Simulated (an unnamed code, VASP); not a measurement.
BaTiO3 in VASP and in the unnamed code

Contents of INCAR:

```
PREC     = Accurate       # precision mode
ENCUT    = 1340           # plane-wave cutoff, eV
EDIFF    = 1E-6           # SCF threshold, eV
ISMEAR   = 0              # smearing method
SIGMA    = 0.05           # smearing width, eV
LREAL    = F              # projectors in reciprocal space
LASPH    = T              # aspherical terms in the spheres
NELM     = 200            # most SCF steps
ALGO     = Normal         # electronic algorithm
ISIF     = 2              # what is computed and relaxed
LWAVE    = F              # write WAVECAR
LCHARG   = F              # write CHGCAR
LMAXMIX  = 4              # l up to which the mixer works
LDAU     = T              # DFT+U
LDAUTYPE = 2            
LDAUL    = -1 2 -1        # shell
LDAUU    = 0 4 0          # U, eV
LDAUJ    = 0 0 0        
LDAUPRINT= 1            
GGA      = PE             # functional
NBANDS   = 28             # bands
GGA_COMPAT= F
```

KPOINTS

```
regular mesh
0
Gamma
  6 6 6
```

POSCAR

```
BaTiO3
1.0
    4.0082194129      0.0000000000      0.0000000000
    0.0000000000      2.8732814832      2.8859184405
    0.0000000000     -2.8732814832      2.8859184405
Ba Ti O
1 1 3
Direct
    0.0000000000      0.0080771898      0.0080771898
    0.5000000000      0.5197092923      0.5197092923
    0.0000000000      0.4526444357      0.4526444357
    0.5000000000      0.4938075436      0.9829991481
    0.5000000000      0.9829991481      0.4938075436
```

Input for the unnamed code:

```yaml
crystal:
  lattice:
    - [4.0082193262, 0.0, 0.0]
    - [0.0, 2.8732815214, 2.8859185184]
    - [0.0, -2.8732815214, 2.8859185184]
  atoms:
    - { symbol: Ba, position: [0.0, 0.0080772002, 0.0080772002] }
    - { symbol: Ti, position: [0.5, 0.5197092998, 0.5197092998] }
    - { symbol: O, position: [0.0, 0.4526444259, 0.4526444259] }
    - { symbol: O, position: [0.5, 0.4938075461, 0.9829991384] }
    - { symbol: O, position: [0.5, 0.9829991384, 0.4938075461] }
basis:
  ecutwfc: 420
kpoints:
  mp_grid: { grid: [6, 6, 6] }
hamiltonian:
  xc: pbe
  hubbard: { sites: [{ species: Ti, l: d, u_eff: 4.0 }] }
scf:
  occupations: { method: gaussian, width: 0.05 }
output:
  forces: true
  stress: true
  eigenvalues: true
```

Alike in both runs: task single point; functional PBE; k mesh 6 × 6 × 6; occupations gaussian, width 0.05 eV; no spin polarisation; Hubbard terms Ti d U = 4.0 eV.

|  | VASP | unnamed code |
| --- | --- | --- |
| version | VASP 6.6.1 | unnamed code |
| potentials or method | VASP PAW PBE potentials, release 64 (Ba_sv, Ti_sv, O_h) | scalar-relativistic, plane waves, PAW |
| plane-wave cutoff (eV) | 1340 | 420 |
| valence electrons in the cell | 40 | 40 |

The unnamed code gave:

| Item | Value |
| --- | --- |
| gap on the k mesh at the Fermi level (eV) | 2.47 |
| least direct gap on the mesh (eV) | 2.95 |
| pressure (GPa) | 0.0 |
| traceless stress, the component that is largest in VASP (GPa) | -1.41 |
| rms of the force components (eV/Å) | 0.435 |

Problem. Which values does VASP return?

Solution. gap on the k mesh at the Fermi level (eV): 2.46; least direct gap on the mesh (eV): 2.95; pressure (GPa): 3.4; traceless stress, the component that is largest in VASP (GPa): -1.83; rms of the force components (eV/Å): 0.464.

The programs project onto different local orbitals, so the same U acts differently, and such runs can settle in different states. Atom by atom the forces differ by 0.211 eV/Å (rms over components).

Neither program's run includes spin-orbit coupling.

Time and hardware:

- unnamed code: 8.2 s of wall time on 2 threads of an Intel Xeon Platinum 8259CL (Skylake/Cascade Lake), started by `dft run input.yaml --threads 2 --pin off --max-ram 5120MiB --backend cpu --events-out ev --progress --plain --runs-dir out`.

Each run was timed once on a shared host, so it is rough. A time includes anything else that the run computed. The unnamed code was a development build.
